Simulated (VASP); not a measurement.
A run of VASP 6.6.1 is set up as follows.

The input INCAR:

```
ALGO = Normal
EDIFF = 1E-6
ENCUT = 600
GGA = PE
GGA_COMPAT = False
ISIF = 2
ISMEAR = 0
LASPH = True
LCHARG = False
LREAL = False
LWAVE = False
NBANDS = 34
NELM = 120
PREC = Accurate
SIGMA = 0.15
```

File KPOINTS:

```
k-points
0
Gamma
  3 3 2
```

The input POSCAR:

```
Sc2GaN3
1.0
    3.1681053261      0.0000000000      0.0000000000
   -1.5840526631      2.7436596943      0.0000000000
    0.0000000000      0.0000000000      7.5378996382
Sc Ga N
2 1 3
Direct
    0.3333333333      0.6666666667      0.3265137505
    0.6666666667      0.3333333333      0.6734862495
    0.0000000000      0.0000000000      0.0000000000
    0.3333333333      0.6666666667      0.8402727598
    0.6666666667      0.3333333333      0.1597272402
    0.0000000000      0.0000000000      0.5000000000
```

Potentials or basis: VASP PAW PBE potentials, release 64 (Sc_sv, Ga_d, N).

Command:

```bash
$ cat potpaw_PBE.64/Sc_sv/POTCAR potpaw_PBE.64/Ga_d/POTCAR potpaw_PBE.64/N/POTCAR > POTCAR
$ mpirun -np 1 vasp_std > vasp.out
```

(1) Estimate the band gap on the k mesh.

(2) What does it give for the pressure?

(3) Estimate the largest force.

Results:

(1) 1.48 eV (least direct gap 2.45 eV).

(2) 0.8 GPa.

(3) 0.030 eV/Å.

Caveat: the k points lie up to 0.76 Å⁻¹ apart; an odd mesh through Γ misses points on the zone boundary, where band edges can lie.

The PBE single point behind this (6 atoms in its input) took 13 s on one MPI rank of Intel Xeon 6975P-C (Granite Rapids). The host was shared with other jobs, which can slow a run.
